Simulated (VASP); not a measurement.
# BeH2 (P6/mmm) in VASP: relaxation of cell and atoms with PBE

Aim: the relaxation of cell and atoms of BeH2 with PBE.

Program: VASP 6.6.1. These are calculated values, not measurements. Logs are shortened: lines on timing, memory, paths and dates and some standing lists are left out, and cuts for length are marked.

## (1) The cell of the first run

The structure is hexagonal, space group P6/mmm (No. 191). Conventional cell: a = 2.370 Å, b = 2.370 Å, c = 4.679 Å, α = 90.00°, β = 90.00°, γ = 120.00°. Be (site symmetry 6/mmm) has 2 H at 1.27 Å within 1.7 Å. H (site symmetry 6mm) has 1 Be at 1.27 Å within 1.7 Å.

The cell was generated, and may not be a known phase.

## (2) Relaxation of cell and atoms, PBE

INCAR reads:

```
ALGO = Normal
EDIFF = 1E-7
EDIFFG = -0.08
ENCUT = 600
GGA = PE
GGA_COMPAT = F
IBRION = 2
ISIF = 3
ISMEAR = 0
LASPH = T
LCHARG = F
LREAL = F
LWAVE = F
NELM = 120
NELMIN = 4
NSW = 36
PREC = Accurate
SIGMA = 0.15
```

KPOINTS reads:

```
k-points
0
Gamma
  7 7 3
```

POSCAR reads:

```
BeH2
1.0
    2.3698551900      0.0000000000      0.0000000000
   -1.1849276000      2.0523548000      0.0000000000
    0.0000000000      0.0000000000      4.6790724500
Be H
1 2
Direct
    0.0000000000      0.0000000000      0.5000000000
    0.0000000000      0.0000000000      0.7707748200
    0.0000000000      0.0000000000      0.2292251800
```

Potentials or basis: VASP PAW PBE potentials, release 64 (Be, H).

On the command line:

```console
$ cat potpaw_PBE.64/Be/POTCAR potpaw_PBE.64/H/POTCAR > POTCAR
$ mpirun -np 1 vasp_std > vasp.out
```

OUTCAR:

```text
EDIFF = 1E-7
   EDIFFG = -0.08
   ENCUT = 600
   GGA = PE
   IBRION = 2
   ISIF = 3
   ISMEAR = 0
   LASPH = T
   LREAL = F
   NELM = 120
   NELMIN = 4
   NSW = 36
   PREC = Accurate

 ion  position               nearest neighbor table
   1  0.000  0.000  0.500-   2 1.27   3 1.27
   2  0.000  0.000  0.771-   1 1.27
   3  0.000  0.000  0.229-   1 1.27

  LATTYP: Found a hexagonal cell.
 ALAT       =     2.3698551900
 C/A-ratio  =     1.9744128121

  Lattice vectors:

 A1 = (   2.3698551900,   0.0000000000,   0.0000000000)
 A2 = (  -1.1849276000,   2.0523548000,   0.0000000000)
 A3 = (   0.0000000000,   0.0000000000,   4.6790724500)

Analysis of symmetry for initial positions (statically):
=====================================================================
 Subroutine PRICEL returns:
 Original cell was already a primitive cell.

 Routine SETGRP: Setting up the symmetry group for a
 hexagonal supercell.

 Subroutine GETGRP returns: Found 24 space group operations
 (whereof 24 operations were pure point group operations)
 out of a pool of 24 trial point group operations.

The static configuration has the point symmetry D_6h.

Analysis of symmetry for dynamics (positions and initial velocities):
=====================================================================
 Subroutine PRICEL returns:
 Original cell was already a primitive cell.

 Routine SETGRP: Setting up the symmetry group for a
 hexagonal supercell.

 Subroutine GETGRP returns: Found 24 space group operations
 (whereof 24 operations were pure point group operations)
 out of a pool of 24 trial point group operations.

The dynamic configuration has the point symmetry D_6h.

 Subroutine INISYM returns: Found 24 space group operations
 (whereof 24 operations are pure point group operations),
 and found     1 'primitive' translations

----------------------------------------------------------------------------------------

                                     Primitive cell

  volume of cell :      22.7580

  direct lattice vectors                    reciprocal lattice vectors
     2.369855190  0.000000000  0.000000000     0.421966711  0.243622595  0.000000000
    -1.184927600  2.052354800  0.000000000     0.000000000  0.487245188  0.000000000
     0.000000000  0.000000000  4.679072450     0.000000000  0.000000000  0.213717571

  length of vectors
     2.369855190  2.369855194  4.679072450     0.487245189  0.487245188  0.213717571

  position of ions in fractional coordinates (direct lattice)
     0.000000000  0.000000000  0.500000000
     0.000000000  0.000000000  0.770774820
     0.000000000  0.000000000  0.229225180

  ion indices of the primitive-cell ions
   primitive index   ion index
                 1           1
                 2           2
                 3           3

----------------------------------------------------------------------------------------

 KPOINTS: k-points

Automatic generation of k-mesh.
 Grid dimensions read from file:
 generate k-points for:    7    7    3

 Generating k-lattice:

  Cartesian coordinates                     Fractional coordinates (reciprocal lattice)
     0.060280959  0.034803228  0.000000000     0.142857143 -0.000000000  0.000000000
     0.000000000  0.069606455  0.000000000     0.000000000  0.142857143  0.000000000
     0.000000000  0.000000000  0.071239190     0.000000000  0.000000000  0.333333333

  Length of vectors
     0.069606456  0.069606455  0.071239190

  Shift w.r.t. Gamma in fractional coordinates (k-lattice)
     0.000000000  0.000000000  0.000000000

 Subroutine IBZKPT returns following result:
 ===========================================

 Found     16 irreducible k-points:

 Following reciprocal coordinates:
            Coordinates               Weight
  0.000000  0.000000  0.000000      1.000000
  0.142857 -0.000000  0.000000      6.000000
  0.285714  0.000000  0.000000      6.000000
  0.428571  0.000000  0.000000      6.000000
  0.142857  0.142857  0.000000      6.000000
  0.285714  0.142857  0.000000     12.000000
[... 8 lines left out ...]
  0.428571  0.142857  0.333333     12.000000
  0.285714  0.285714  0.333333     12.000000
   k-points           NKPTS =     16   k-points in BZ     NKDIM =     16   number of bands    NBANDS=      6
   number of dos      NEDOS =    301   number of ions     NIONS =      3
   total plane-waves  NPLWV =  16000
   dimension x,y,z NGX =    20 NGY =   20 NGZ =   40
   dimension x,y,z NGXF=    40 NGYF=   40 NGZF=   80
   ions per type =               1   2
   NGX,Y,Z   is equivalent  to a cutoff of  14.03, 14.03, 14.21 a.u.
   NGXF,Y,Z  is equivalent  to a cutoff of  28.06, 28.06, 28.42 a.u.
 SYSTEM =  unknown system
   PREC   = accura    normal or accurate (medium, high low for compatibility)
   ISTART =      0    job   : 0-new  1-cont  2-samecut
   ICHARG =      2    charge: 1-file 2-atom 10-const
   ISPIN  =      1    spin polarized calculation?
   LNONCOLLINEAR =      F non collinear calculations
   LSORBIT =      F    spin-orbit coupling
   LASPH  =      T    aspherical Exc in radial PAW
   ENCUT  =  600.0 eV  44.10 Ry    6.64 a.u.   4.73  4.73  9.35*2*pi/ulx,y,z
   NELM   =    120;   NELMIN=  4; NELMDL= -5     # of ELM steps
   EDIFF  = 0.1E-06   stopping-criterion for ELM
   LREAL  =      F    real-space projection
   EDIFFG = -.8E-01   stopping-criterion for IOM
   NSW    =     36    number of steps for IOM
   IBRION =      2    ionic relax: 0-MD 1-quasi-New 2-CG
   NFREE  =      1    steps in history (QN), initial steepest desc. (CG)
   ISIF   =      3    stress and relaxation
   ISYM   =      2    0-nonsym 1-usesym 2-fastsym
   POTIM  = 0.5000    time-step for ionic-motion
   TEBEG  =    0.0;   TEEND  =   0.0 temperature during run
   PSTRESS=    0.0 pullay stress
   NELECT =       4.0000    total number of electrons
   NUPDOWN=      -1.0000    fix difference up-down
   EMIN   =  10.00;   EMAX   =-10.00  energy-range for DOS
   EFERMI =   0.00;   METHOD = LEGACY
   ISMEAR =     0;   SIGMA  =   0.15  broadening in eV -4-tet -1-fermi 0-gaus
   EFERMI_NEDOS =   21; number of points for ismear=-14 and -15
   IALGO  =     38    algorithm
   IMIX   =      4    mixing-type and parameters
     AMIX     =   0.40;   BMIX     =  1.00
     AMIX_MAG =   1.60;   BMIX_MAG =  1.00
  volume/ion in A,a.u.               =       7.59        51.19
  Fermi-wavevector in a.u.,A,eV,Ry     =   0.917030  1.732935 11.441735  0.840944
  Thomas-Fermi vector in A             =   2.041953
   LORBIT       =      0    0 simple, 1 ext, 2 COOP (PROOUT), +10 PAW based schemes
   GGA     = PE    functional components
   LHFCALC =     F    Hartree Fock is set to
   AEXX    =    0.0000 exact exchange contribution
   IVDW    =     0    specifies the selected vdW correction
   LEPSILON=     F    determine dielectric tensor
   LRPA    =     F    only Hartree local field effects (RPA)
 conjugate gradient relaxation of ions
 non-spin polarized calculation
 Gauss-broadening in eV      SIGMA  =   0.15
  energy-cutoff  :      600.00
  volume of cell :       22.76
 maximum number of plane-waves:       787
 NGX is ok and might be reduce to    20
   NGX =  9   NGY =  9   NGZ = 19

--------------------------------------- Ionic step        1  -------------------------------------------

 number of electron       4.0000001 magnetization

 Free energy of the ion-electron system (eV)
  ---------------------------------------------------
  ext. energy  EPLUGINS =         0.00000000
  ---------------------------------------------------
  free energy    TOTEN  =        -7.96127261 eV

  energy without entropy =       -7.94931567  energy(sigma->0) =       -7.95529414

------------------------ aborting loop because EDIFF is reached ----------------------------------------

  FORCE on cell =-STRESS in cart. coord.  units (eV):
  Direction    XX          YY          ZZ          XY          YZ          ZX
  --------------------------------------------------------------------------------------
  -------------------------------------------------------------------------------------
  Total        1.6393412      1.6393412      2.9011914     -0.0000000     -0.0000000     -0.0000000
  in kB      115.4106549    115.4106551    204.2457111     -0.0000003     -0.0000000     -0.0000000
  external PRESSURE =     145.0223404 kB  Pullay stress =       0.0000000 kB
[... 92 lines left out ...]
  FREE ENERGIE OF THE ION-ELECTRON SYSTEM (eV)
  ---------------------------------------------------
  free  energy   TOTEN  =        -8.1046177355 eV

  energy  without entropy=       -8.0908177595  energy(sigma->0) =       -8.09771775

[... ionic steps 4 to 11 ...]

--------------------------------------- Ionic step       12  -------------------------------------------

 number of electron       4.0000000 magnetization

------------------------ aborting loop because EDIFF is reached ----------------------------------------

  FORCE on cell =-STRESS in cart. coord.  units (eV):
  Direction    XX          YY          ZZ          XY          YZ          ZX
  --------------------------------------------------------------------------------------
  -------------------------------------------------------------------------------------
  Total       -0.0974894     -0.0974894     -1.0345949      0.0000000      0.0000000      0.0000000
  in kB       -2.9845529     -2.9845529    -31.6732321      0.0000000      0.0000000      0.0000000
  external PRESSURE =     -12.5474460 kB  Pullay stress =       0.0000000 kB
[... 59 lines left out ...]
  energy  without entropy=       -8.4808001967  energy(sigma->0) =       -8.48080020

--------------------------------------- Ionic step       14  -------------------------------------------

 number of electron       4.0000002 magnetization

 Free energy of the ion-electron system (eV)
  ---------------------------------------------------
  ext. energy  EPLUGINS =         0.00000000
  ---------------------------------------------------
  free energy    TOTEN  =        -8.48297964 eV

  energy without entropy =       -8.48297964  energy(sigma->0) =       -8.48297964

 E-fermi :  -3.6597     XC(G=0):  -5.7390

 val. band max:       -4.3304167037   @ k =   0.2857   0.2857   0.0000
 cond. band min:      -1.4647432561   @ k =   0.4286   0.1429   0.0000
 fundamental gap:      2.8656734475
 Fermi energy:        -3.6597298809

 k-point     1 :       0.0000    0.0000    0.0000
  band No.  band energies     occupation
      1      -7.7482      2.00000
      2      -5.2832      2.00000
      3       1.2455      0.00000
      4       4.9982      0.00000
      5       4.9982      0.00000
      6       6.5127      0.00000

 k-point     2 :       0.1429   -0.0000    0.0000
  band No.  band energies     occupation
      1      -7.4965      2.00000
      2      -5.1378      2.00000
      3       1.1683      0.00000
      4       3.6989      0.00000
      5       4.6059      0.00000
      6       7.5499      0.00000
[... 154 lines left out ...]
  FREE ENERGIE OF THE ION-ELECTRON SYSTEM (eV)
  ---------------------------------------------------
  free  energy   TOTEN  =        -8.4829796412 eV

  energy  without entropy=       -8.4829796412  energy(sigma->0) =       -8.48297964

 reached required accuracy - stopping structural energy minimisation
```

Wall time 31 s (1 thread of Intel Xeon 8481C, shared host); peak memory 0.14 GiB.

What came out:

```yaml
Free_energy: -8.4830 eV
Relaxed_volume: 16.91 Å³/atom
Relaxed_cell: a = 3.399 Å, b = 3.399 Å, c = 5.070 Å, α = 90.00°, β = 90.00°, γ = 120.00°
Space_group_after_relaxing_to_0.1_Å: P6/mmm (No. 191)
Energy_gained_by_relaxing: 173.9 meV/atom
Ionic_steps: 14
Pressure_after_relaxing: -0.2 GPa
Largest_force_after_relaxing: 0.072 eV/Å
Band_gap_on_the_k_mesh: 2.87 eV (least direct gap 2.91 eV)
```

Forces on the atoms (eV/Å):
```
Be   0.000  0.000  0.000
H    0.000  0.000 -0.072
H    0.000  0.000  0.072
```

Stress tensor (GPa, compression positive):
```
-0.25  0.00  0.00
 0.00 -0.25  0.00
 0.00  0.00 -0.04
```

The path:
| step | energy change (eV) | largest force (eV/Å) | pressure (GPa) | volume (Å³) |
| --- | --- | --- | --- | --- |
| 1 | 0.0000 | 1.1886 | 14.50 | 22.76 |
| 2 | -0.1393 | 0.3959 | 1.92 | 25.09 |
| 3 | -0.1433 | 0.2058 | 3.50 | 24.72 |
| 4 | -0.2101 | 0.2457 | 3.35 | 25.84 |
| 5 | -0.3647 | 0.1416 | 2.79 | 29.29 |
| 6 | -0.4524 | 0.3500 | 3.13 | 36.57 |
| 7 | -0.4762 | 0.4398 | -0.35 | 40.68 |
| 8 | -0.4794 | 0.2517 | 0.45 | 39.58 |
| 9 | -0.4865 | 0.2262 | 0.40 | 40.49 |
| 10 | -0.5033 | 0.1409 | 0.31 | 43.30 |
| 11 | -0.5176 | 0.0651 | 0.34 | 49.31 |
| 12 | -0.5089 | 0.4296 | -1.25 | 52.33 |
| 13 | -0.5195 | 0.0880 | -0.17 | 50.21 |
| 14 | -0.5217 | 0.0716 | -0.18 | 50.72 |

Final structure:
```
CELL_PARAMETERS angstrom
3.39903 0.00000 0.00000
-1.69951 2.94365 0.00000
0.00000 0.00000 5.06969
ATOMIC_POSITIONS crystal
Be 0.00000 0.00000 0.50000
H 0.00000 0.00000 0.76389
H 0.00000 0.00000 0.23611
```

Levels at points of the mesh, in eV from the valence-band top:
| k point | band 1 | band 2 | band 3 | band 4 | band 5 | band 6 |
| --- | --- | --- | --- | --- | --- | --- |
| (0.00, 0.00, 0.00) | -3.42 | -0.95 | 5.58 | 9.33 | 9.33 | 10.84 |

Caveat: the k points lie up to 0.41 Å⁻¹ apart in the final cell; the volume moved by over 15 % at a fixed basis, so the end points are rough; the relaxation stopped at a loose force limit of 0.08 eV/Å, so its end isn't a converged minimum.
